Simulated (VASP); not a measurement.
# HgTe (F-43m) in VASP: vibrations by perturbation theory with PBE

Aim: the vibrations by perturbation theory of HgTe with PBE.

All numbers are computed with VASP 6.6.1; they aren't measurements. Logs are shortened: lines on timing, memory, paths and dates and some standing lists are left out, and cuts for length are marked.

### 1 The cell of the first run

The structure is cubic, space group F-43m (No. 216). The conventional cell has a = 6.429 Å, b = 6.429 Å, c = 6.429 Å, α = 90.00°, β = 90.00°, γ = 90.00°. Hg (site symmetry -43m) has 4 Te at 2.78 Å within 3.7 Å. Te (site symmetry -43m) has 4 Hg at 2.78 Å within 3.7 Å.

### 2 Vibrations by perturbation theory, PBE

Input file INCAR:

```
SYSTEM = HgTe
ALGO = Normal
EDIFF = 1E-8
ENCUT = 500
GGA = PE
GGA_COMPAT = .FALSE.
IBRION = 8
ISIF = 2
ISMEAR = 0
LASPH = .TRUE.
LCHARG = .TRUE.
LREAL = .FALSE.
LWAVE = .FALSE.
NBANDS = 16
NELM = 120
NSW = 1
PREC = Accurate
SIGMA = 0.01
```

Input file KPOINTS:

```
k-points
0
G
  6 6 6
  0 0 0
```

Input file POSCAR:

```
HgTe
1.0
    0.0000000000      3.2145000000      3.2145000000
    3.2145000000      0.0000000000      3.2145000000
    3.2145000000      3.2145000000      0.0000000000
Hg Te
1 1
Direct
    0.0000000000      0.0000000000      0.0000000000
    0.2500000000      0.2500000000      0.2500000000
```

Potentials or basis: VASP PAW PBE potentials, release 64 (Hg, Te).

On the command line:

```console
$ cat potpaw_PBE.64/Hg/POTCAR potpaw_PBE.64/Te/POTCAR > POTCAR
$ mpirun -np 1 vasp_std > vasp.out
```

OUTCAR:

```text
SYSTEM = HgTe
   EDIFF = 1E-8
   ENCUT = 500
   GGA = PE
   IBRION = 8
   ISIF = 2
   ISMEAR = 0
   LASPH = .TRUE.
   LREAL = .FALSE.
   NELM = 120
   NSW = 1
   PREC = Accurate

 ion  position               nearest neighbor table
   1  0.000  0.000  0.000-   2 2.78   2 2.78   2 2.78   2 2.78
   2  0.250  0.250  0.250-   1 2.78   1 2.78   1 2.78   1 2.78

  LATTYP: Found a face centered cubic cell.
 ALAT       =     6.4290000000

  Lattice vectors:

 A1 = (   0.0000000000,   3.2145000000,   3.2145000000)
 A2 = (   3.2145000000,   0.0000000000,   3.2145000000)
 A3 = (   3.2145000000,   3.2145000000,   0.0000000000)

Analysis of symmetry for initial positions (statically):
=====================================================================
 Subroutine PRICEL returns:
 Original cell was already a primitive cell.

 Routine SETGRP: Setting up the symmetry group for a
 face centered cubic supercell.

 Subroutine GETGRP returns: Found 24 space group operations
 (whereof 24 operations were pure point group operations)
 out of a pool of 48 trial point group operations.

The static configuration has the point symmetry T_d .

Analysis of symmetry for dynamics (positions and initial velocities):
=====================================================================
 Subroutine PRICEL returns:
 Original cell was already a primitive cell.

 Routine SETGRP: Setting up the symmetry group for a
 face centered cubic supercell.

 Subroutine GETGRP returns: Found 24 space group operations
 (whereof 24 operations were pure point group operations)
 out of a pool of 48 trial point group operations.

The dynamic configuration has the point symmetry T_d .

 Subroutine INISYM returns: Found 24 space group operations
 (whereof 24 operations are pure point group operations),
 and found     1 'primitive' translations

----------------------------------------------------------------------------------------

                                     Primitive cell

  volume of cell :      66.4309

  direct lattice vectors                    reciprocal lattice vectors
     0.000000000  3.214500000  3.214500000    -0.155545186  0.155545186  0.155545186
     3.214500000  0.000000000  3.214500000     0.155545186 -0.155545186  0.155545186
     3.214500000  3.214500000  0.000000000     0.155545186  0.155545186 -0.155545186

  length of vectors
     4.545989496  4.545989496  4.545989496     0.269412165  0.269412165  0.269412165

  position of ions in fractional coordinates (direct lattice)
     0.000000000  0.000000000  0.000000000
     0.250000000  0.250000000  0.250000000

  ion indices of the primitive-cell ions
   primitive index   ion index
                 1           1
                 2           2

----------------------------------------------------------------------------------------

 KPOINTS: k-points

Automatic generation of k-mesh.
 Grid dimensions read from file:
 generate k-points for:    6    6    6

 Generating k-lattice:

  Cartesian coordinates                     Fractional coordinates (reciprocal lattice)
    -0.025924198  0.025924198  0.025924198     0.166666667  0.000000000  0.000000000
     0.025924198 -0.025924198  0.025924198     0.000000000  0.166666667  0.000000000
     0.025924198  0.025924198 -0.025924198     0.000000000  0.000000000  0.166666667

  Length of vectors
     0.044902027  0.044902027  0.044902027

  Shift w.r.t. Gamma in fractional coordinates (k-lattice)
[... 65 lines left out ...]
  Fermi-wavevector in a.u.,A,eV,Ry     =   1.059357  2.001894 15.268958  1.122237
  Thomas-Fermi vector in A             =   2.194699
   LORBIT       =      0    0 simple, 1 ext, 2 COOP (PROOUT), +10 PAW based schemes
   GGA     = PE    functional components
   LHFCALC =     F    Hartree Fock is set to
   AEXX    =    0.0000 exact exchange contribution
   IVDW    =     0    specifies the selected vdW correction
   LEPSILON=     F    determine dielectric tensor
   LRPA    =     F    only Hartree local field effects (RPA)
 non-spin polarized calculation
 Gauss-broadening in eV      SIGMA  =   0.01
  energy-cutoff  :      500.00
  volume of cell :       66.43
 maximum number of plane-waves:      1700
 NGX is ok and might be reduce to    36

--------------------------------------- Ionic step        1  -------------------------------------------

 number of electron      18.0000000 magnetization

 Free energy of the ion-electron system (eV)
  ---------------------------------------------------
  ext. energy  EPLUGINS =         0.00000000
  ---------------------------------------------------
  free energy    TOTEN  =        -3.54355575 eV

  energy without entropy =       -3.54348433  energy(sigma->0) =       -3.54352004

 E-fermi :   3.2808     XC(G=0):  -8.8156

 val. band max:        3.2777823445   @ k =   0.0000   0.0000   0.0000
 cond. band min:       3.9820199947   @ k =   0.5000   0.0000   0.0000
 fundamental gap:      0.7042376502
 Fermi energy:         3.2808280221

 k-point     1 :       0.0000    0.0000    0.0000
  band No.  band energies     occupation
      1      -8.8279      2.00000
      2      -4.1785      2.00000
      3      -4.1785      2.00000
      4      -4.1785      2.00000
      5      -3.6294      2.00000
      6      -3.6294      2.00000
[... 283 lines left out ...]
      5      -3.6123      2.00000
      6      -3.0232      2.00000
[... 8 lines left out ...]
     15      14.1909      0.00000
     16      14.4846      0.00000

------------------------ aborting loop because EDIFF is reached ----------------------------------------

  FORCE on cell =-STRESS in cart. coord.  units (eV):
  Direction    XX          YY          ZZ          XY          YZ          ZX
  --------------------------------------------------------------------------------------
  -------------------------------------------------------------------------------------
  Total        1.9447592      1.9447592      1.9447592     -0.0000000      0.0000000     -0.0000000
  in kB       46.9035957     46.9035957     46.9035957     -0.0000000      0.0000000     -0.0000000
  external PRESSURE =      46.9035957 kB  Pullay stress =       0.0000000 kB

 VOLUME and BASIS-vectors are now :
 -----------------------------------------------------------------------------
  energy-cutoff  :      500.00
  volume of cell :       66.43
      direct lattice vectors                 reciprocal lattice vectors
     0.000000000  3.214500000  3.214500000    -0.155545186  0.155545186  0.155545186
     3.214500000  0.000000000  3.214500000     0.155545186 -0.155545186  0.155545186
     3.214500000  3.214500000  0.000000000     0.155545186  0.155545186 -0.155545186

 POSITION                                       TOTAL-FORCE (eV/Angst)
 -----------------------------------------------------------------------------------
      0.00000      0.00000      0.00000         0.000000      0.000000      0.000000
      1.60725      1.60725      1.60725        -0.000000     -0.000000     -0.000000
 -----------------------------------------------------------------------------------
    total drift:                                0.000000      0.000000     -0.000000

  FREE ENERGIE OF THE ION-ELECTRON SYSTEM (eV)
  ---------------------------------------------------
  free  energy   TOTEN  =        -3.5435557479 eV

  energy  without entropy=       -3.5434843301  energy(sigma->0) =       -3.54352004

[... ionic steps 2 to 3 ...]

--------------------------------------- Ionic step        4  -------------------------------------------

------------------------ aborting loop because EDIFF is reached ----------------------------------------

[... ionic steps 5 to 6 ...]

--------------------------------------- Ionic step        7  -------------------------------------------

 Free energy of the ion-electron system (eV)
  ---------------------------------------------------
  ---------------------------------------------------
  free energy    TOTEN  =        -0.04793149 eV

  energy without entropy =       -0.04793149

------------------------ aborting loop because EDIFF is reached ----------------------------------------

 INTERNAL STRAIN TENSOR  FOR ION    2  DIRECTION 1   (eV/Angst):
 -----------------------------------------------------------------------------
     0.03086  0.00000  0.00000
     0.00000 -0.00787 -7.35393
     0.00000 -7.35393 -0.00787

 INTERNAL STRAIN TENSOR FOR ION    2 for displacements in x,y,z  (eV/Angst):
          X           Y           Z          XY          YZ          ZX
  --------------------------------------------------------------------------------
  x     0.00000    -0.00000    -0.00000     0.00000    -7.35393     0.00000
  y    -0.00000     0.00000    -0.00000     0.00000     0.00000    -7.35393
  z    -0.00000    -0.00000     0.00000    -7.35393     0.00000     0.00000

 SECOND DERIVATIVES (NOT SYMMETRIZED)
 ------------------------------------
               1X          1Y          1Z          2X          2Y          2Z
  1X    -4.207774    0.000000    0.000000    4.207774    0.000000    0.000000
  1Y     0.000000   -4.207774    0.000000    0.000000    4.207774    0.000000
  1Z     0.000000    0.000000   -4.207774    0.000000    0.000000    4.207774
  2X     4.208831    0.000000    0.000000   -4.208831    0.000000    0.000000
  2Y     0.000000    4.208831    0.000000    0.000000   -4.208831    0.000000
  2Z     0.000000    0.000000    4.208831    0.000000    0.000000   -4.208831

 Eigenvectors and eigenvalues of the dynamical matrix
 ----------------------------------------------------

   1 f  =    3.631558 THz    22.817751 2PiTHz  121.135731 cm-1    15.018910 meV
             X         Y         Z           dx          dy          dz
      0.000000  0.000000  0.000000    -0.623490    0.000000   -0.000000
      1.607250  1.607250  1.607250     0.781832    0.000000   -0.000000
[... 21 lines left out ...]
   6 f/i=    0.000222 THz     0.001398 2PiTHz    0.007419 cm-1     0.000920 meV
             X         Y         Z           dx          dy          dz
      0.000000  0.000000  0.000000     0.403241    0.057336    0.667360
      1.607250  1.607250  1.607250     0.321574    0.045724    0.532202

--------------------------------------------------------------------------------------------------------

 ELASTIC MODULI CONTR FROM IONIC RELAXATION (kBar)
 Direction    XX          YY          ZZ          XY          YZ          ZX
 --------------------------------------------------------------------------------
 XX          -0.0000     -0.0000      0.0000     -0.0000      0.0000     -0.0000
 YY          -0.0000     -0.0000      0.0000     -0.0000     -0.0000      0.0000
 ZZ           0.0000      0.0000     -0.0000      0.0000      0.0000      0.0000
 XY          -0.0000     -0.0000      0.0000   -323.6076      0.0000      0.0000
 YZ           0.0000     -0.0000      0.0000      0.0000   -323.6076      0.0000
 ZX          -0.0000      0.0000      0.0000      0.0000      0.0000   -323.6076
 --------------------------------------------------------------------------------
```

Run time: 3.1 min. Hardware: 1 thread of Intel Xeon 8481C, shared host; peak memory 0.31 GiB.

What came out:

* Highest phonon frequency at Γ, LO-TO splitting left out: 121 cm⁻¹

Phonon frequencies in cm⁻¹ (negative: imaginary):
| q point | frequencies |
| --- | --- |
| (0.000, 0.000, 0.000) | 0 0 0 121 121 121 |

Caveat: the cell stands under pressure or tension, which shifts response properties; spin-orbit coupling is left out, which moves the levels of the heavy elements.
